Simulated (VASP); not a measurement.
Input of a VASP 6.6.1 run:

INCAR

```
PREC = Accurate ; ENCUT = 520
EDIFF = 1E-6 ; ISMEAR = 0
SIGMA = 0.1 ; LREAL = F
LASPH = T ; NELM = 150
ALGO = Fast ; ISIF = 2
LWAVE = F ; LCHARG = F
ISPIN = 2 ; MAGMOM = 0 0 0 0 3
LORBIT = 11 ; LMAXMIX = 4
LDIPOL = T ; IDIPOL = 3
DIPOL = 0.5 0.5 0.340 ; GGA = PE
NBANDS = 40
```

Contents of KPOINTS:

```
regular mesh
0
Gamma
  8 8 1
```

File POSCAR:

```
Nb4N
1.0
    3.3111160015      0.0000000000      0.0000000000
    0.0000000000      3.3111160015      0.0000000000
    0.0000000000      0.0000000000     21.7993006655
Nb N
4 1
Direct
    0.5000000000      0.5000000000      0.1834921249
    0.0000000000      0.0000000000      0.2594375887
    0.5000000000      0.5000000000      0.3336918596
    0.0000000000      0.0000000000      0.4036505941
    0.5000000000      0.5000000000      0.5187919025
```

Potentials or basis: VASP PAW PBE potentials, release 64 (Nb_sv, N).

Run with:

```bash
$ cat potpaw_PBE.64/Nb_sv/POTCAR potpaw_PBE.64/N/POTCAR > POTCAR
$ mpirun -np 1 vasp_std > vasp.out
```

**Question.** Predict the site moments.

**Answer.** Nb -0.23, +0.01, +0.08, -0.34; N +1.65 μB.

**Question.** Predict the net moment.

**Answer.** 1.76 μB per cell.

**Question.** Predict the largest force.

**Answer.** 1.343 eV/Å.

Forces in eV/Å, atoms in the order of the input:
```
Nb   0.000  0.000  0.738
Nb   0.000  0.000 -0.721
Nb   0.000  0.000 -0.307
Nb   0.000  0.000  1.343
N    0.000  0.000 -1.054
```

Cost: the PBE single point behind this (5 atoms in its input) needed 29 min on one MPI rank of virtual AMD Turin. The host was shared with other jobs.
